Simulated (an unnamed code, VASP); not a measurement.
**Two plane-wave programs on WS2**

```
S W
1.0
     3.15259    0.00000    0.00000
    -1.57630    2.73022    0.00000
     0.00000    0.00000   24.54000
S W
2 1
Direct
  0.66667 0.33333 0.31482
  0.66667 0.33333 0.44189
  0.33333 0.66667 0.37847
```

Alike in both runs: task single point; functional PBEsol; dispersion D3(BJ); k mesh 12 × 12 × 1; occupations gaussian, width 0.04 eV; no spin polarisation.

```csv
,VASP,unnamed code
version,VASP 6.6.1,unnamed code
potentials or method,"VASP PAW PBE potentials, release 64 (S, W_sv), cutoff 400 eV","scalar-relativistic, plane waves, PAW"
valence electrons in the cell,26,26
```

```tsv
	VASP	unnamed code	unnamed code less VASP
gap on the k mesh at the Fermi level (eV)	1.90	1.89	-0.003
least direct gap on the mesh (eV)	1.90	1.89	-0.003
rms of the force components (eV/Å)	0.054	0.048	-0.0062
```

VASP's potentials were made for PBE, not for PBEsol, and the unnamed code warns of the same on its side. The unnamed code's warnings: xc potential rough in thin density.

Spin-orbit coupling is off throughout.

Run times:

- unnamed code: 6.9 s of wall time on 2 threads of an Intel Xeon Platinum 8259CL (Skylake/Cascade Lake), started by `dft run input.yaml --threads 2 --pin off --max-ram 5120MiB --backend cpu --events-out ev --progress --plain --runs-dir out`.

Each time is that of a single run on a host shared with other jobs, which can slow it. A time includes anything else that the run computed. The unnamed code was a development build.
